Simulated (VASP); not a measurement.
# Ta4W (I4/mmm) in VASP: relaxation of cell and atoms with PBE

Aim: the relaxation of cell and atoms of Ta4W with PBE.

Everything below comes from runs of VASP 6.6.1. Logs are shortened: lines on timing, memory, paths and dates and some standing lists are left out, and cuts for length are marked.

## 1. The cell of the first run

Symmetry: I4/mmm, No. 139, tetragonal system. Conventional cell: a = 3.232 Å, b = 3.232 Å, c = 16.158 Å, α = 90.00°, β = 90.00°, γ = 90.00°. Within 3.7 Å of Ta (site symmetry 4mm) lie 4 W at 2.80 Å and 10 Ta at 2.80 to 3.23 Å. Ta (site symmetry 4mm) has 13 Ta at 2.80 to 3.23 Å and 1 W at 3.23 Å within 3.7 Å. W (site symmetry 4/mmm) has 10 Ta at 2.80 to 3.23 Å and 4 W at 3.23 Å within 3.7 Å.

## 2. Relaxation of cell and atoms, PBE

File INCAR:

```
PREC = Accurate
ENCUT = 500
EDIFF = 1E-7
ISMEAR = 0
SIGMA = 0.1
LREAL = F
LASPH = T
NELM = 120
ALGO = Normal
ISIF = 3
LWAVE = F
LCHARG = F
GGA = PE
IBRION = 2
NSW = 90
EDIFFG = -0.04
GGA_COMPAT = F
NELMIN = 4
KPAR = 8
```

File KPOINTS:

```
Automatic mesh
0
Gamma
  8 8 8
```

File POSCAR:

```
Ta4W
1.0
   -1.6157506600      1.6157506600      8.0787532900
    1.6157506600     -1.6157506600      8.0787532900
    1.6157506600      1.6157506600     -8.0787532900
Ta W
4 1
Direct
    0.6000000000      0.6000000000      0.0000000000
    0.2000000000      0.2000000000      0.0000000000
    0.8000000000      0.8000000000      0.0000000000
    0.4000000000      0.4000000000      0.0000000000
    0.0000000000      0.0000000000      0.0000000000
```

Potentials or basis: VASP PAW PBE potentials, release 64 (Ta_pv, W_sv).

Command:

```console
$ cat potpaw_PBE.64/Ta_pv/POTCAR potpaw_PBE.64/W_sv/POTCAR > POTCAR
$ mpirun -np 8 vasp_std > vasp.out
```

OUTCAR:

```text
PREC = Accurate
   ENCUT = 500
   EDIFF = 1E-7
   ISMEAR = 0
   LREAL = F
   LASPH = T
   NELM = 120
   ISIF = 3
   GGA = PE
   IBRION = 2
   NSW = 90
   EDIFFG = -0.04
   NELMIN = 4

 ion  position               nearest neighbor table
   1  0.600  0.600  0.000-   2 2.80   2 2.80   2 2.80   5 2.80   2 2.80   5 2.80   5 2.80   5 2.80
                             3 3.23   4 3.23
   2  0.200  0.200  0.000-   3 2.80   3 2.80   3 2.80   3 2.80   1 2.80   1 2.80   1 2.80   1 2.80
                             4 3.23   5 3.23
   3  0.800  0.800  0.000-   2 2.80   2 2.80   2 2.80   2 2.80   4 2.80   4 2.80   4 2.80   4 2.80
                             1 3.23   5 3.23
   4  0.400  0.400  0.000-   5 2.80   5 2.80   5 2.80   3 2.80   5 2.80   3 2.80   3 2.80   3 2.80
                             2 3.23   1 3.23
   5  0.000  0.000  0.000-   1 2.80   1 2.80   1 2.80   4 2.80   1 2.80   4 2.80   4 2.80   4 2.80
                             2 3.23   3 3.23

  LATTYP: Found a body centered tetragonal cell.
 ALAT       =     3.2315013200
 C/A-ratio  =     4.9999999938

  Lattice vectors:

 A1 = (  -1.6157506600,   1.6157506600,   8.0787532900)
 A2 = (   1.6157506600,  -1.6157506600,   8.0787532900)
 A3 = (   1.6157506600,   1.6157506600,  -8.0787532900)

Analysis of symmetry for initial positions (statically):
=====================================================================
 Subroutine PRICEL returns:
 Original cell was already a primitive cell.

 Routine SETGRP: Setting up the symmetry group for a
 body centered tetragonal supercell.

 Subroutine GETGRP returns: Found 16 space group operations
 (whereof 16 operations were pure point group operations)
 out of a pool of 16 trial point group operations.

The static configuration has the point symmetry D_4h.

Analysis of symmetry for dynamics (positions and initial velocities):
=====================================================================
 Subroutine PRICEL returns:
 Original cell was already a primitive cell.

 Routine SETGRP: Setting up the symmetry group for a
 body centered tetragonal supercell.

 Subroutine GETGRP returns: Found 16 space group operations
 (whereof 16 operations were pure point group operations)
 out of a pool of 16 trial point group operations.

The dynamic configuration has the point symmetry D_4h.

 Subroutine INISYM returns: Found 16 space group operations
 (whereof 16 operations are pure point group operations),
 and found     1 'primitive' translations

----------------------------------------------------------------------------------------

                                     Primitive cell

  volume of cell :      84.3632

  direct lattice vectors                    reciprocal lattice vectors
    -1.615750660  1.615750660  8.078753290     0.000000000  0.309453688  0.061890738
     1.615750660 -1.615750660  8.078753290     0.309453688  0.000000000  0.061890738
     1.615750660  1.615750660 -8.078753290     0.309453688  0.309453688  0.000000000

  length of vectors
     8.395686697  8.395686697  8.395686697     0.315582078  0.315582078  0.437633602

  position of ions in fractional coordinates (direct lattice)
     0.600000000  0.600000000  0.000000000
     0.200000000  0.200000000  0.000000000
     0.800000000  0.800000000  0.000000000
     0.400000000  0.400000000  0.000000000
     0.000000000  0.000000000  0.000000000

  ion indices of the primitive-cell ions
   primitive index   ion index
                 1           1
                 2           2
                 3           3
                 4           4
                 5           5

----------------------------------------------------------------------------------------

 KPOINTS: Automatic mesh

Automatic generation of k-mesh.
 Grid dimensions read from file:
 generate k-points for:    8    8    8

 Generating k-lattice:

  Cartesian coordinates                     Fractional coordinates (reciprocal lattice)
     0.000000000  0.038681711  0.007736342     0.125000000  0.000000000  0.000000000
     0.038681711  0.000000000  0.007736342     0.000000000  0.125000000  0.000000000
     0.038681711  0.038681711  0.000000000     0.000000000  0.000000000  0.125000000

  Length of vectors
     0.039447760  0.039447760  0.054704200

  Shift w.r.t. Gamma in fractional coordinates (k-lattice)
     0.000000000  0.000000000  0.000000000

 Subroutine IBZKPT returns following result:
 ===========================================

 Found     59 irreducible k-points:

 Following reciprocal coordinates:
            Coordinates               Weight
  0.000000  0.000000  0.000000      1.000000
  0.125000  0.000000 -0.000000      8.000000
  0.250000  0.000000 -0.000000      8.000000
  0.375000  0.000000 -0.000000      8.000000
  0.500000  0.000000 -0.000000      4.000000
  0.125000  0.125000 -0.000000      8.000000
[... 16 lines left out ...]
  0.250000  0.125000  0.125000     16.000000
  0.375000  0.125000  0.125000      8.000000
 [... further k-points ...]
   k-points           NKPTS =     59   k-points in BZ     NKDIM =     59   number of bands    NBANDS=     34
   number of dos      NEDOS =    301   number of ions     NIONS =      5
   total plane-waves  NPLWV = 262144
   dimension x,y,z NGX =    64 NGY =   64 NGZ =   64
   dimension x,y,z NGXF=   128 NGYF=  128 NGZF=  128
   ions per type =               4   1
   NGX,Y,Z   is equivalent  to a cutoff of  12.67, 12.67, 12.67 a.u.
   NGXF,Y,Z  is equivalent  to a cutoff of  25.35, 25.35, 25.35 a.u.
 SYSTEM =  unknown system
   PREC   = accura    normal or accurate (medium, high low for compatibility)
   ISTART =      0    job   : 0-new  1-cont  2-samecut
   ICHARG =      2    charge: 1-file 2-atom 10-const
   ISPIN  =      1    spin polarized calculation?
   LNONCOLLINEAR =      F non collinear calculations
   LSORBIT =      F    spin-orbit coupling
   LASPH  =      T    aspherical Exc in radial PAW
   ENCUT  =  500.0 eV  36.75 Ry    6.06 a.u.  15.31 15.31 15.31*2*pi/ulx,y,z
   NELM   =    120;   NELMIN=  4; NELMDL= -5     # of ELM steps
   EDIFF  = 0.1E-06   stopping-criterion for ELM
   LREAL  =      F    real-space projection
   EDIFFG = -.4E-01   stopping-criterion for IOM
   NSW    =     90    number of steps for IOM
   IBRION =      2    ionic relax: 0-MD 1-quasi-New 2-CG
   NFREE  =      1    steps in history (QN), initial steepest desc. (CG)
   ISIF   =      3    stress and relaxation
   ISYM   =      2    0-nonsym 1-usesym 2-fastsym
   POTIM  = 0.5000    time-step for ionic-motion
   TEBEG  =    0.0;   TEEND  =   0.0 temperature during run
   PSTRESS=    0.0 pullay stress
   NELECT =      58.0000    total number of electrons
   NUPDOWN=      -1.0000    fix difference up-down
   EMIN   =  10.00;   EMAX   =-10.00  energy-range for DOS
   EFERMI =   0.00;   METHOD = LEGACY
   ISMEAR =     0;   SIGMA  =   0.10  broadening in eV -4-tet -1-fermi 0-gaus
   EFERMI_NEDOS =   21; number of points for ismear=-14 and -15
   IALGO  =     38    algorithm
   IMIX   =      4    mixing-type and parameters
     AMIX     =   0.40;   BMIX     =  1.00
     AMIX_MAG =   1.60;   BMIX_MAG =  1.00
  volume/ion in A,a.u.               =      16.87       113.86
  Fermi-wavevector in a.u.,A,eV,Ry     =   1.444885  2.730436 28.404766  2.087691
  Thomas-Fermi vector in A             =   2.563129
   LORBIT       =      0    0 simple, 1 ext, 2 COOP (PROOUT), +10 PAW based schemes
   GGA     = PE    functional components
   LHFCALC =     F    Hartree Fock is set to
   AEXX    =    0.0000 exact exchange contribution
   IVDW    =     0    specifies the selected vdW correction
   LEPSILON=     F    determine dielectric tensor
   LRPA    =     F    only Hartree local field effects (RPA)
 conjugate gradient relaxation of ions
 non-spin polarized calculation
 Gauss-broadening in eV      SIGMA  =   0.10
  energy-cutoff  :      500.00
  volume of cell :       84.36
 maximum number of plane-waves:      2173
 NGX is ok and might be reduce to    64

--------------------------------------- Ionic step        1  -------------------------------------------

 number of electron      58.0000000 magnetization

 Free energy of the ion-electron system (eV)
  ---------------------------------------------------
  ext. energy  EPLUGINS =         0.00000000
  ---------------------------------------------------
  free energy    TOTEN  =       -60.18409107 eV

  energy without entropy =      -60.15986381  energy(sigma->0) =      -60.17197744

------------------------ aborting loop because EDIFF is reached ----------------------------------------

  FORCE on cell =-STRESS in cart. coord.  units (eV):
  Direction    XX          YY          ZZ          XY          YZ          ZX
  --------------------------------------------------------------------------------------
  -------------------------------------------------------------------------------------
  Total        6.2164622      6.2164622      6.3264658      0.0000000      0.0000000      0.0000000
  in kB      118.0594783    118.0594783    120.1486039      0.0000000      0.0000000      0.0000000
  external PRESSURE =     118.7558535 kB  Pullay stress =       0.0000000 kB
[... 98 lines left out ...]
  FREE ENERGIE OF THE ION-ELECTRON SYSTEM (eV)
  ---------------------------------------------------
  free  energy   TOTEN  =       -60.3683716858 eV

  energy  without entropy=      -60.3421590344  energy(sigma->0) =      -60.35526536

[... ionic steps 4 to 7 ...]

--------------------------------------- Ionic step        8  -------------------------------------------

 number of electron      58.0000002 magnetization

------------------------ aborting loop because EDIFF is reached ----------------------------------------

  FORCE on cell =-STRESS in cart. coord.  units (eV):
  Direction    XX          YY          ZZ          XY          YZ          ZX
  --------------------------------------------------------------------------------------
  -------------------------------------------------------------------------------------
  Total       -0.2991200     -0.2991200     -0.0558704      0.0000000      0.0000000     -0.0000000
  in kB       -5.3857129     -5.3857129     -1.0059577      0.0000000      0.0000000     -0.0000000
  external PRESSURE =      -3.9257945 kB  Pullay stress =       0.0000000 kB
[... 63 lines left out ...]
  energy  without entropy=      -60.3807332986  energy(sigma->0) =      -60.39289909

--------------------------------------- Ionic step       10  -------------------------------------------

 number of electron      58.0000002 magnetization

 Free energy of the ion-electron system (eV)
  ---------------------------------------------------
  ext. energy  EPLUGINS =         0.00000000
  ---------------------------------------------------
  free energy    TOTEN  =       -60.40524527 eV

  energy without entropy =      -60.38090003  energy(sigma->0) =      -60.39307265

 E-fermi :   6.3156     XC(G=0): -12.7478

 val. band max:        6.3126270390   @ k =  -0.2500  -0.2500   0.1250
 cond. band min:       6.3188434343   @ k =   0.2500   0.1250  -0.0000
 fundamental gap:      0.0062163953
 Fermi energy:         6.3156290327

 k-point     1 :       0.0000    0.0000    0.0000
  band No.  band energies     occupation
      1     -66.8572      2.00000
      2     -31.1052      2.00000
      3     -31.0430      2.00000
      4     -31.0430      2.00000
      5     -27.6158      2.00000
      6     -27.4774      2.00000
[... 877 lines left out ...]
     33       8.9595      0.00000
     34       9.7917      0.00000

 [... further k-points ...]

------------------------ aborting loop because EDIFF is reached ----------------------------------------

  FORCE on cell =-STRESS in cart. coord.  units (eV):
  Direction    XX          YY          ZZ          XY          YZ          ZX
  --------------------------------------------------------------------------------------
  -------------------------------------------------------------------------------------
  Total        0.0181926      0.0181926     -0.0020277      0.0000000      0.0000000     -0.0000000
  in kB        0.3281819      0.3281819     -0.0365785      0.0000000      0.0000000     -0.0000000
  external PRESSURE =       0.2065951 kB  Pullay stress =       0.0000000 kB
[... 20 lines left out ...]
  FREE ENERGIE OF THE ION-ELECTRON SYSTEM (eV)
  ---------------------------------------------------
  free  energy   TOTEN  =       -60.4052452658 eV

  energy  without entropy=      -60.3809000337  energy(sigma->0) =      -60.39307265

 reached required accuracy - stopping structural energy minimisation
```

Run time: 14 min. Hardware: 8 MPI ranks of Intel Xeon Platinum 8488C (Sapphire Rapids), shared host; peak memory 0.72 GiB.

What came out:

- Free energy: -60.4052 eV
- Relaxed volume: 17.76 Å³/atom
- Relaxed cell: a = 8.587 Å, b = 8.587 Å, c = 8.587 Å, α = 158.00°, β = 158.00°, γ = 31.32°
- Space group after relaxing (to 0.1 Å): I4/mmm (No. 139)
- Energy gained by relaxing: 44.2 meV/atom
- Ionic steps: 10
- Pressure after relaxing: 0.0 GPa
- Largest force after relaxing: 0.015 eV/Å
- Band gap on the k mesh: zero (bands 29 and 30 overlap by 1.66 eV)

Forces in eV/Å, atoms in the order of the input:
```
Ta   0.000  0.000  0.009
Ta   0.000  0.000 -0.015
Ta   0.000  0.000  0.015
Ta   0.000  0.000 -0.009
W    0.000  0.000  0.000
```

The path:
| step | energy change (eV) | largest force (eV/Å) | pressure (GPa) | volume (Å³) |
| --- | --- | --- | --- | --- |
| 1 | 0.0000 | 1.0676 | 11.88 | 84.36 |
| 2 | 0.6362 | 0.4010 | -20.90 | 100.57 |
| 3 | -0.1843 | 0.7383 | -1.34 | 89.26 |
| 4 | -0.1847 | 0.7492 | -0.81 | 89.03 |
| 5 | -0.2173 | 0.1875 | 0.04 | 88.75 |
| 6 | -0.2194 | 0.0800 | 0.35 | 88.67 |
| 7 | -0.2204 | 0.0353 | -0.66 | 89.10 |
| 8 | -0.2206 | 0.0469 | -0.39 | 88.98 |
| 9 | -0.2210 | 0.0104 | 0.26 | 88.72 |
| 10 | -0.2212 | 0.0147 | 0.02 | 88.82 |

Final structure:
```xyz
5
Lattice="-1.6388 1.6388 8.2680 1.6388 -1.6388 8.2680 1.6388 1.6388 -8.2680" Properties=species:S:1:pos:R:3 pbc="T T T"
Ta    0.0000    0.0000    9.8564
Ta    0.0000    0.0000    3.3025
Ta    0.0000    0.0000   13.2335
Ta    0.0000    0.0000    6.6796
W     0.0000    0.0000    0.0000
```

Levels at points of the mesh, in eV from the Fermi level:
```tsv
k point	band 25	band 26	band 27	band 28	band 29	band 30	band 31	band 32	band 33	band 34
(0.00, 0.00, 0.00)	0.06	0.19	0.19	0.36	0.77	0.77	0.81	0.81	2.01	2.55
(0.50, 0.00, 0.00)	-0.99	-0.80	-0.23	-0.08	0.32	0.75	1.30	1.44	1.54	2.69
(0.50, 0.50, 0.00)	-1.69	-1.65	-0.88	-0.81	0.55	0.66	1.58	3.19	3.59	3.89
(0.50, 0.50, 0.50)	0.16	0.16	0.48	0.57	0.57	1.39	1.77	1.77	1.97	1.97
```

Caveat: spin-orbit coupling is left out, which moves the levels of the heavy elements.
